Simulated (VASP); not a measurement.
Here is a VASP 6.6.1 calculation.

INCAR

```
SYSTEM = VN2
ALGO = Fast ; EDIFF = 1E-6
EDIFFG = -0.01 ; ENCUT = 600
GGA = PE ; IBRION = 2
ISIF = 4 ; ISMEAR = 0
LASPH = .True. ; LCHARG = .False.
LREAL = .False. ; LWAVE = .False.
NELM = 80 ; NSW = 50
PREC = Accurate ; SIGMA = 0.1
```

File KPOINTS:

```
k-points
0
Gamma
  12 12 12
  0 0 0
```

Contents of POSCAR:

```
VN2
1.0
   -2.0900720876      2.0900720876      2.3996143007
    2.0900720876     -2.0900720876      2.3996143007
    2.0900720876      2.0900720876     -2.3996143007
V N
2 4
Direct
    0.2500000000      0.2500000000      0.0000000000
    0.7500000000      0.7500000000      0.0000000000
    0.1150134420      0.6150134420      0.7300268841
    0.6150134420      0.8849865580      0.5000000000
    0.8849865580      0.3849865580      0.2699731159
    0.3849865580      0.1150134420      0.5000000000
```

Potentials or basis: VASP PAW PBE potentials, release 64 (V_sv, N).

The run is started by

```bash
$ cat potpaw_PBE.64/V_sv/POTCAR potpaw_PBE.64/N/POTCAR > POTCAR
$ mpirun -np 1 vasp_std > vasp.out
```

(1) Estimate the band gap on the k mesh.

Answers

(1) zero (bands 23 and 24 overlap by 0.44 eV).

Caveat: the run has no spin polarisation.

Run time: the PBE cell relaxation behind this (6 atoms in its input) needed 9.2 min of wall time on one MPI rank of virtual AMD Turin. The host was shared with other jobs.
